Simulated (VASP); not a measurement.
# Zr3Al4Zn6 (P1) in VASP: single point with PBEsol

Aim: the single point of Zr3Al4Zn6 with PBEsol.

All numbers are computed with VASP 6.6.1; they aren't measurements. Logs are shortened: lines on timing, memory, paths and dates and some standing lists are left out, and cuts for length are marked.

## (1) The cell of the first run

The typed cell holds 13 atoms: a = 3.672 Å, b = 3.583 Å, c = 18.554 Å, α = 99.54°, β = 98.59°, γ = 61.98°.

## (2) Single point, PBEsol

The input, INCAR:

```
SYSTEM = Zr3Al4Zn6
PREC = Accurate ; ENCUT = 500
EDIFF = 1E-6 ; ISMEAR = -1
SIGMA = 0.1 ; LREAL = .False.
LASPH = .True. ; NELM = 120
ALGO = Normal ; ISIF = 2
LWAVE = .False. ; LCHARG = .True.
GGA = PS ; LELF = .True.
LVHAR = .True. ; NBANDS = 72
GGA_COMPAT = .False.
```

The input, KPOINTS:

```
Automatic mesh
0
Gamma
  6 6 1
  0 0.5 0
```

The input, POSCAR:

```
Zr3Al4Zn6
1.0
    1.9128780000      3.1333260000     -0.1007260000
   -1.8230980000      3.0814920000     -0.1305770000
    0.1169440000     -2.7286730000     18.3518190000
Zn Al Zr
6 4 3
Direct
    0.9333900000      0.0295950000      0.0000770000
    0.4324520000      0.3884260000      0.1606510000
    0.2268810000      0.2127350000      0.6577270000
    0.5814870000      0.6206380000      0.8350100000
    0.4776150000      0.5049790000      0.4933410000
    0.1447780000      0.1216160000      0.3417620000
    0.5387670000      0.5407430000      0.6051660000
    0.4405690000      0.4500230000      0.3495420000
    0.1073180000      0.0369010000      0.2235000000
    0.1060170000      0.1511110000      0.4587460000
    0.9566910000      0.9293950000      0.7480880000
    0.3186890000      0.3117220000      0.9101800000
    0.7065150000      0.7098620000      0.0814600000
```

Potentials or basis: VASP PAW PBE potentials, release 64 (Zn, Al, Zr_sv).

Command:

```bash
$ cat potpaw_PBE.64/Zn/POTCAR potpaw_PBE.64/Al/POTCAR potpaw_PBE.64/Zr_sv/POTCAR > POTCAR
$ mpirun -np 1 vasp_std > vasp.out
```

OUTCAR:

```text
SYSTEM = Zr3Al4Zn6
   PREC = Accurate
   ENCUT = 500
   EDIFF = 1E-6
   ISMEAR = -1
   LREAL = .False.
   LASPH = .True.
   NELM = 120
   ISIF = 2
   GGA = PS

 ion  position               nearest neighbor table
   1  0.933  0.030  0.000-  13 2.48  13 2.48  12 2.49  12 2.69  13 2.81  12 2.90
   2  0.432  0.388  0.161-   9 2.26   9 2.40  13 2.46  13 2.57   9 2.59  13 2.66
   3  0.227  0.213  0.658-   7 2.24   7 2.36   7 2.37  11 2.61  11 2.66  11 2.77
   4  0.581  0.621  0.835-  12 2.45  12 2.45  11 2.49  11 2.60  12 2.66  11 2.90
   5  0.478  0.505  0.493-   7 2.04  10 2.18  10 2.21  10 2.23   8 2.63
   6  0.145  0.122  0.342-   8 1.92   8 2.15   9 2.16  10 2.18   8 2.30
   7  0.539  0.541  0.605-   5 2.04   3 2.24   3 2.36   3 2.37  11 3.30  11 3.35  11 3.43
   8  0.441  0.450  0.350-   6 1.92   6 2.15   6 2.30   5 2.63  10 2.83  10 2.84   9 2.98  10 3.08
                             9 3.12   9 3.29
   9  0.107  0.037  0.224-   6 2.16   2 2.26   2 2.40   2 2.59   8 2.98   8 3.12  13 3.15   8 3.29
                            13 3.38  13 3.54
  10  0.106  0.151  0.459-   6 2.18   5 2.18   5 2.21   5 2.23   8 2.83   8 2.84   8 3.08
  11  0.957  0.929  0.748-   4 2.49   4 2.60   3 2.61   3 2.66   3 2.77   4 2.90   7 3.30   7 3.35
                             7 3.43  12 3.44  12 3.74  12 3.76
  12  0.319  0.312  0.910-   4 2.45   4 2.45   1 2.49   4 2.66   1 2.69   1 2.90  11 3.44  13 3.64
                            11 3.74  11 3.76  13 3.85  13 3.85
  13  0.707  0.710  0.081-   2 2.46   1 2.48   1 2.48   2 2.57   2 2.66   1 2.81   9 3.15   9 3.38
                             9 3.54  12 3.64  12 3.85  12 3.85

  LATTYP: Found a triclinic cell.
 ALAT       =     3.6724623609
 B/A-ratio  =     1.0174249424
 C/A-ratio  =     5.0249584839
 COS(alpha) =     0.0216661299
 COS(beta)  =     0.1400803814
 COS(gamma) =     0.5324207742

  Lattice vectors:

 A1 = (  -1.9128780000,  -3.1333260000,   0.1007260000)
 A2 = (  -3.7359760000,  -0.0518340000,  -0.0298510000)
 A3 = (  -0.2067240000,  -3.4861450000, -18.1205160000)

Analysis of symmetry for initial positions (statically):
=====================================================================
 Subroutine PRICEL returns:
 Original cell was already a primitive cell.

 Routine SETGRP: Setting up the symmetry group for a
 triclinic supercell.

 Subroutine GETGRP returns: Found  1 space group operations
 (whereof  1 operations were pure point group operations)
 out of a pool of  2 trial point group operations.

The static configuration has the point symmetry C_1 .

Analysis of symmetry for dynamics (positions and initial velocities):
=====================================================================
 Subroutine PRICEL returns:
 Original cell was already a primitive cell.
[... 140 lines left out ...]
   IALGO  =     38    algorithm
   IMIX   =      4    mixing-type and parameters
     AMIX     =   0.40;   BMIX     =  1.00
     AMIX_MAG =   1.60;   BMIX_MAG =  1.00
  volume/ion in A,a.u.               =      16.29       109.95
  Fermi-wavevector in a.u.,A,eV,Ry     =   1.354620  2.559861 24.966642  1.834996
  Thomas-Fermi vector in A             =   2.481777
   LORBIT       =      0    0 simple, 1 ext, 2 COOP (PROOUT), +10 PAW based schemes
   GGA     = PS    functional components
   LHFCALC =     F    Hartree Fock is set to
   AEXX    =    0.0000 exact exchange contribution
   IVDW    =     0    specifies the selected vdW correction
   LEPSILON=     F    determine dielectric tensor
   LRPA    =     F    only Hartree local field effects (RPA)
 non-spin polarized calculation
  energy-cutoff  :      500.00
  volume of cell :      211.81
 maximum number of plane-waves:      5406
   NGX = 13   NGY = 13   NGZ = 67

 number of electron     119.9999982 magnetization

 Free energy of the ion-electron system (eV)
  ---------------------------------------------------
  ext. energy  EPLUGINS =         0.00000000
  ---------------------------------------------------
  free energy    TOTEN  =       -43.37108369 eV

  energy without entropy =      -43.09279139  energy(sigma->0) =      -43.23193754

 E-fermi :   6.3466     XC(G=0): -11.3218

 val. band max:        6.3319857024   @ k =   0.1667   0.4167   0.0000
 cond. band min:       6.3486707645   @ k =  -0.0000   0.2500   0.0000
 fundamental gap:      0.0166850620
 Fermi energy:         6.3465777838

 k-point     1 :       0.0000    0.0833    0.0000
  band No.  band energies     occupation
      1     -42.1907      2.00000
      2     -42.0400      2.00000
      3     -42.0036      2.00000
      4     -20.3860      2.00000
      5     -20.2830      2.00000
      6     -20.2449      2.00000
[... 1339 lines left out ...]
     71       9.8451      0.00000
     72       9.9767      0.00000

------------------------ aborting loop because EDIFF is reached ----------------------------------------

  FORCE on cell =-STRESS in cart. coord.  units (eV):
  Direction    XX          YY          ZZ          XY          YZ          ZX
  --------------------------------------------------------------------------------------
  -------------------------------------------------------------------------------------
  Total       38.0089159     38.7706054     32.6885212     -5.5430539      0.1975919     -3.7471620
  in kB      287.5035075    293.2650082    247.2594725    -41.9282526      1.4946062    -28.3439341
  external PRESSURE =     276.0093294 kB  Pullay stress =       0.0000000 kB

 VOLUME and BASIS-vectors are now :
 -----------------------------------------------------------------------------
  energy-cutoff  :      500.00
  volume of cell :      211.81
      direct lattice vectors                 reciprocal lattice vectors
     1.912878000  3.133326000 -0.100726000     0.265303083  0.157883939  0.021784655
    -1.823098000  3.081492000 -0.130577000    -0.270178615  0.165790322  0.026372500
     0.116944000 -2.728673000 18.351819000    -0.000466231  0.002046196  0.054797725

 POSITION                                       TOTAL-FORCE (eV/Angst)
 -----------------------------------------------------------------------------------
      1.73152      3.01560     -0.09647         1.587272      1.069787     -0.812208
      0.13788      2.11358      2.85396         0.002362     -0.616929      0.761176
      0.12308     -0.42829     12.01986        -0.491190      0.629843      0.517859
      0.07848      1.45601     15.18434         1.288866      1.077942     -0.922756
      0.05069      1.70645      8.93966        -0.298084     -0.057978     -2.605329
      0.09519     -0.10416      6.24149        -1.259575     -4.826104     -0.525397
      0.11554      1.70313     10.98102         0.980175     -0.404590      3.684202
      0.06320      1.81340      6.31159         1.264468      5.230373      0.313600
      0.16415     -0.15989      4.08600        -0.814730      0.800725     -1.959780
     -0.01904     -0.45393      8.38841        -0.003832     -0.221414      0.828146
      0.22314      3.82026     13.51105        -0.723532     -1.124015     -1.057653
      0.14775     -0.52446     16.63065        -1.605967     -0.904378      1.131878
      0.06686      4.17890      1.33108         0.073768     -0.653262      0.646261
 -----------------------------------------------------------------------------------
    total drift:                                0.000926      0.000048     -0.000759

  FREE ENERGIE OF THE ION-ELECTRON SYSTEM (eV)
  ---------------------------------------------------
  free  energy   TOTEN  =       -43.3710836868 eV

  energy  without entropy=      -43.0927913904  energy(sigma->0) =      -43.23193754
```

OSZICAR:

```text
N       E                     dE             d eps       ncg     rms          rms(c)
DAV:   1     0.129142616386E+04    0.12914E+04   -0.53035E+04  2592   0.206E+03
DAV:   2     0.155071253742E+03   -0.11364E+04   -0.11021E+04  2648   0.541E+02
[... 12 lines left out ...]
DAV:  15    -0.433711980444E+02   -0.82957E-04   -0.17639E-03  3520   0.398E-01    0.131E-01
DAV:  16    -0.433710891618E+02    0.10888E-03   -0.66493E-04  3232   0.271E-01    0.405E-02
DAV:  17    -0.433710854752E+02    0.36866E-05   -0.16728E-04  3096   0.880E-02    0.196E-02
DAV:  18    -0.433710854782E+02   -0.29559E-08   -0.22561E-05  3488   0.370E-02    0.871E-03
DAV:  19    -0.433710839257E+02    0.15524E-05   -0.40968E-06  2352   0.214E-02    0.189E-03
DAV:  20    -0.433710836868E+02    0.23890E-06   -0.64837E-07  1704   0.620E-03
   1 F= -.43371084E+02 E0= -.43231938E+02  d E =-.278292E+00
```

Wall time 7.7 min (1 thread of Intel Xeon 8481C, shared host); peak memory 0.43 GiB.

What came out:

* Free energy: -43.3711 eV
* Pressure: 27.6 GPa
* Largest force: 5.390 eV/Å
* Band gap on the k mesh: zero (bands 60 and 61 overlap by 1.89 eV)

Forces on the atoms (eV/Å):
```
Zn   1.587  1.070 -0.812
Zn   0.002 -0.617  0.761
Zn  -0.491  0.630  0.518
Zn   1.289  1.078 -0.923
Zn  -0.298 -0.058 -2.605
Zn  -1.260 -4.826 -0.525
Al   0.980 -0.405  3.684
Al   1.264  5.230  0.314
Al  -0.815  0.801 -1.960
Al  -0.004 -0.221  0.828
Zr  -0.724 -1.124 -1.058
Zr  -1.606 -0.904  1.132
Zr   0.074 -0.653  0.646
```

Levels at points of the mesh, in eV from the Fermi level:
```
           k point  band 59  band 60  band 61  band 62  band 63  band 64
(0.00, 0.08, 0.00)     0.91     1.19     1.35     1.47     1.63     2.00
```

Caveat: the cell stands under pressure; the PAW data sets were made with another functional, which shifts forces and pressure a little.
